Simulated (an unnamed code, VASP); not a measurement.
## Two plane-wave programs on Ga2AsP

File POSCAR:

```
Ga2AsP
1.0
    3.9313280010      0.0000000000      0.0000000000
    0.0000000000      3.9313280010      0.0000000000
    0.0000000000      0.0000000000      5.5531814462
P Ga As
1 2 1
Direct
    0.0000000000      0.0000000000      0.0000000000
    0.0000000000      0.5000000000      0.7585251816
    0.5000000000      0.0000000000      0.2414748184
    0.5000000000      0.5000000000      0.5000000000
```

Contents of INCAR.step1:

```
SYSTEM = Ga2AsP
PREC     = Accurate       ! precision mode
ENCUT    = 400            ! plane-wave cutoff, eV
EDIFF    = 1E-5           ! SCF threshold, eV
ISMEAR   = 0              ! smearing method
SIGMA    = 0.01           ! smearing width, eV
LREAL    = .False.        ! projectors in reciprocal space
LASPH    = .True.         ! aspherical terms in the spheres
NELM     = 120            ! most SCF steps
ALGO     = Normal         ! electronic algorithm
ISIF     = 2              ! what is computed and relaxed
LWAVE    = .True.         ! write WAVECAR
LCHARG   = .False.        ! write CHGCAR
GGA      = PE             ! functional
NBANDS   = 26             ! bands
GGA_COMPAT= .False.
```

INCAR.step2

```
SYSTEM = Ga2AsP
PREC     = Accurate       ! precision mode
ENCUT    = 400            ! plane-wave cutoff, eV
EDIFF    = 1E-6           ! SCF threshold, eV
ISMEAR   = 0              ! smearing method
SIGMA    = 0.01           ! smearing width, eV
LREAL    = .False.        ! projectors in reciprocal space
LASPH    = .True.         ! aspherical terms in the spheres
NELM     = 120            ! most SCF steps
ALGO     = Normal         ! electronic algorithm
ISIF     = 2              ! what is computed and relaxed
LWAVE    = .False.        ! write WAVECAR
LCHARG   = .False.        ! write CHGCAR
GGA      = PE             ! functional
LHFCALC  = .True.         ! exact exchange
HFSCREEN = 0.2079         ! screening, 1/A
PRECFOCK = Normal       
ISTART   = 1            
NBANDS   = 26             ! bands
GGA_COMPAT= .False.
```

The input KPOINTS:

```
regular mesh
0
Gamma
  4 4 2
  0 0 0
```

Input for the unnamed code:

```yaml
crystal:
  lattice:
    - [3.931328001, 0.0, 0.0]
    - [0.0, 3.931328001, 0.0]
    - [0.0, 0.0, 5.5531814462]
  atoms:
    - { symbol: P, position: [0.0, 0.0, 0.0] }
    - { symbol: Ga, position: [0.0, 0.5, 0.7585251816] }
    - { symbol: As, position: [0.5, 0.5, 0.5] }
    - { symbol: Ga, position: [0.5, 0.0, 0.2414748184] }
kpoints:
  mp_grid: { grid: [4, 4, 2] }
hamiltonian:
  xc: hse06
scf:
  occupations: { method: fixed }
  n_extra_bands: 5
output:
  forces: true
  stress: true
  eigenvalues: true
```

Alike in both runs: task single point; functional HSE06; k mesh 4 × 4 × 2; no spin polarisation.

```csv
,VASP,unnamed code
version,VASP 6.6.1,unnamed code
potentials or method,"VASP PAW PBE potentials, release 64 (P, Ga_d, As)","plane waves, PAW"
plane-wave cutoff (eV),400,420
occupations,"gaussian, width 0.01 eV",fixed
valence electrons in the cell,36,46
```

The unnamed code gave:

| Quantity | Value |
| --- | --- |
| gap on the k mesh at the Fermi level (eV) | 1.91 |

Task: Estimate VASP's values.

Result: gap on the k mesh at the Fermi level (eV): 1.92.

VASP's potentials hold 36 valence electrons a cell and the unnamed code's 46, so a difference there can come from the potentials and not from the codes. The unnamed code's warnings: stress exchange threshold loose, stress scf threshold loose.

The k mesh is coarse, so the values compare programs but aren't converged.

Run times:

|  | unnamed code | VASP |
| --- | --- | --- |
| wall time | 24 s | not given |
| run on | 4 threads | 1 core |
| processor | Arm Neoverse N1 | Intel Xeon Platinum 8259CL (Skylake/Cascade Lake) |
| launch command | `dft run input.yaml --threads 4 --pin off --max-ram 3686MiB --backend cpu --events-out ev --progress --plain --runs-dir out` | `mpirun -np 1 vasp_std > vasp.out` |

Each time is that of a single run on a shared host, so it is rough. A run may also have computed things that aren't shown. The unnamed code was a development build. These times show the scale of the cost.
